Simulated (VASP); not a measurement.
Cu:

```
Cu
1.0
     2.89923    0.00000    0.00000
     0.00000    2.89923    0.00000
     0.00000    0.00000    2.91901
Cu
2
Direct
  0.00000 0.50000 0.74792
  0.50000 0.00000 0.25208
```

The cell was generated, and may not be a known phase.

```yaml
Program: VASP 6.6.1
Task: relaxation of cell and atoms
Functional: PBE
Potentials_or_basis: VASP PAW PBE potentials, release 64 (Cu)
Cutoff: 600 eV
k_mesh: 6 × 6 × 6
Occupations: gaussian, width 0.1 eV
Spin: no spin polarisation
```

At the start: pressure -2.5 GPa; volume 12.27 Å³/atom.

Problem. Where does the relaxation end?

Solution. Over 5 steps the energy falls by 2.1 meV/atom and the volume is 12.03 Å³/atom (-1.9 %); space group Im-3m (No. 229, to 0.1 Å) before and after.

Step by step:
| step | energy change (eV) | largest force (eV/Å) | pressure (GPa) | volume (Å³) |
| --- | --- | --- | --- | --- |
| 1 | 0.0000 | 0.0659 | -2.51 | 24.54 |
| 2 | -0.0033 | 0.0348 | 1.10 | 23.86 |
| 3 | -0.0040 | 0.0454 | 0.11 | 24.05 |
| 4 | -0.0040 | 0.0463 | 0.06 | 24.06 |
| 5 | -0.0041 | 0.0181 | 0.05 | 24.07 |

Final structure:
```cif
data_structure
_symmetry_space_group_name_H-M 'P 1'
_symmetry_Int_Tables_number 1
_cell_length_a 2.8811
_cell_length_b 2.8811
_cell_length_c 2.8995
_cell_angle_alpha 90.000
_cell_angle_beta 90.000
_cell_angle_gamma 90.000
_cell_volume 24.07
loop_
_atom_site_label
_atom_site_type_symbol
_atom_site_fract_x
_atom_site_fract_y
_atom_site_fract_z
_atom_site_occupancy
Cu1 Cu 0.00000 0.50000 0.74941 1
Cu2 Cu 0.50000 0.00000 0.25059 1
```

Caveat: the k points lie up to 0.36 Å⁻¹ apart in the final cell, too coarse for converged energies and pressures of a metal.

Timing: the PBE cell relaxation behind this (2 atoms in its input) took 26 s of wall time on one MPI rank of Intel Xeon 6975P-C (Granite Rapids). Command: `mpirun -np 1 vasp_std > vasp.out`. The host was shared, so the time is rough.
